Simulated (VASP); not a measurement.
A run of VASP 6.6.1 is set up as follows.

The input INCAR:

```
SYSTEM = CuSi16
PREC     = Accurate       ! precision mode
ENCUT    = 520            ! plane-wave cutoff, eV
EDIFF    = 1E-7           ! SCF threshold, eV
ISMEAR   = 0              ! smearing method
SIGMA    = 0.05           ! smearing width, eV
LREAL    = Auto         
LASPH    = .True.         ! aspherical terms in the spheres
NELM     = 100            ! most SCF steps
ALGO     = Normal         ! electronic algorithm
ISIF     = 2              ! what is computed and relaxed
LWAVE    = .False.        ! write WAVECAR
LCHARG   = .False.        ! write CHGCAR
GGA      = PE             ! functional
IVDW     = 12             ! dispersion correction
NBANDS   = 52             ! bands
NELECT   = 74.0
```

Contents of KPOINTS:

```
regular mesh
0
Gamma
  2 2 2
  0 0 0
```

POSCAR

```
CuSi16
1.0
    0.0000000000      5.4300000000      5.4300000000
    5.4300000000      0.0000000000      5.4300000000
    5.4300000000      5.4300000000      0.0000000000
Si Cu
16 1
Direct
   -0.0075872158      0.0129158414     -0.0020571748
    0.1254393054      0.1175353281      0.1325796872
    0.0125407343     -0.0384820756      0.5131645419
    0.1242135863      0.1171025347      0.6254371782
   -0.0040760444      0.5057739138      0.0033889633
    0.1229572882      0.6383984855      0.1194731135
   -0.0062905835      0.5046026397      0.4953610499
    0.1368867256      0.5901460048      0.6351602225
    0.4976949348      0.0130331378     -0.0014571407
    0.6204985573      0.1389212343      0.1217768766
    0.4965499700      0.0133831475      0.4937895429
    0.6328552692      0.1171937202      0.6260309782
    0.4958513438      0.5122233465     -0.0024293160
    0.6199817189      0.6386427164      0.1200094776
    0.5052925108      0.5050815048      0.4961730270
    0.6183330437      0.6390045277      0.6246546086
    0.8896982854      0.3323914324      0.3859402641
```

Potentials or basis: VASP PAW PBE potentials, release 64 (Si, Cu).

Launch:

```console
$ cat potpaw_PBE.64/Si/POTCAR potpaw_PBE.64/Cu/POTCAR > POTCAR
$ mpirun -np 1 vasp_std > vasp.out
```

(1) Estimate the largest force.

(2) What does it give for the dispersion energy per atom?

Answers

(1) 0.028 eV/Å.

(2) -0.333 eV.

Caveat: the k points lie up to 0.50 Å⁻¹ apart; the cell carries a net charge on a neutralising background, which shifts energy and pressure.

The PBE+D3(BJ) single point behind this (17 atoms in its input) needed 7.4 min of wall time on one MPI rank of Intel Xeon 8259CL. The host was shared with other jobs, which can slow a run.
